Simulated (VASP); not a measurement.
Runs of VASP 6.6.1 on Cr. The structure is that of space group Im-3m (No. 229), or close to it. The cells are those of the table. 

```csv
cell,gap on the mesh (eV),pressure (GPa)
"a = 2.450 Å, angles 109.5°, 1 atom",none,0.6
"a = 2.474 Å, angles 109.5°, 1 atom",none,(a)
"a = 2.400 Å, angles 109.5°, 1 atom",none,20.4
"a = 2.498 Å, angles 109.5°, 1 atom",none,-13.8
```

Alike in all rows: task single point; level r2SCAN; potentials or basis VASP PAW PBE potentials, release 64 (Cr_pv); no spin polarisation; k mesh 20 × 20 × 20; cutoff (eV) 550; smearing gaussian 0.1 eV.

Problem. Fill in the values left out.

Solution. (a) -7.1.

Caveats: the PAW data sets were made with another functional, which shifts forces and pressure a little; the run has no spin polarisation; the cell stands under tension (at least some runs); the cell stands under pressure (at least some runs).

A gap of «none» marks levels without a gap at the run's occupations.

Cost: 4 timed runs behind this (r2SCAN single point) took 2.1 to 3.4 min of wall time each, on one MPI rank of Intel Xeon (Emerald Rapids) or Intel Xeon 8481C. Launch command: `mpirun -np 1 vasp_std > vasp.out`. The hosts were shared with other jobs.
